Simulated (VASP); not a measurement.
A run of VASP 6.6.1 is set up as follows.

Contents of INCAR:

```
PREC = Accurate
ENCUT = 1330
EDIFF = 1E-6
ISMEAR = 0
SIGMA = 0.05
LREAL = False
LASPH = True
NELM = 120
ALGO = Normal
ISIF = 2
LWAVE = False
LCHARG = False
GGA = CA
NBANDS = 41
GGA_COMPAT = False
```

Contents of KPOINTS:

```
Automatic mesh
0
Gamma
  6 6 6
```

POSCAR

```
AlGa3N4
1.0
    4.5018408414      0.2808374272      0.2808374272
    0.2808374272      4.5018408414      0.2808374272
    0.2808374272      0.2808374272      4.5018408414
Al Ga N
1 3 4
Direct
    0.0000000000      0.0000000000      0.0000000000
    0.5000000000      0.5000000000      0.0000000000
    0.5000000000      0.0000000000      0.5000000000
    0.0000000000      0.5000000000      0.5000000000
    0.7548078379      0.7548078379      0.2451921621
    0.7548078379      0.2451921621      0.7548078379
    0.2451921621      0.7548078379      0.7548078379
    0.2451921621      0.2451921621      0.2451921621
```

Potentials or basis: VASP PAW LDA potentials, release 64 (Al, Ga_d, N_h).

Command:

```bash
$ cat potpaw_LDA.64/Al/POTCAR potpaw_LDA.64/Ga_d/POTCAR potpaw_LDA.64/N_h/POTCAR > POTCAR
$ mpirun -np 1 vasp_std > vasp.out
```

(1) What does it give for the band gap on the k mesh?

(2) Predict the pressure.

(3) Predict the largest force.

## Answers

(1) 0.99 eV.

(2) 1.3 GPa.

(3) 0.673 eV/Å.

The LDA single point behind this (8 atoms in its input) took 7.3 min (wall time) on one MPI rank of Intel Xeon Platinum 8488C (Sapphire Rapids). The host was shared with other jobs, which can slow a run.
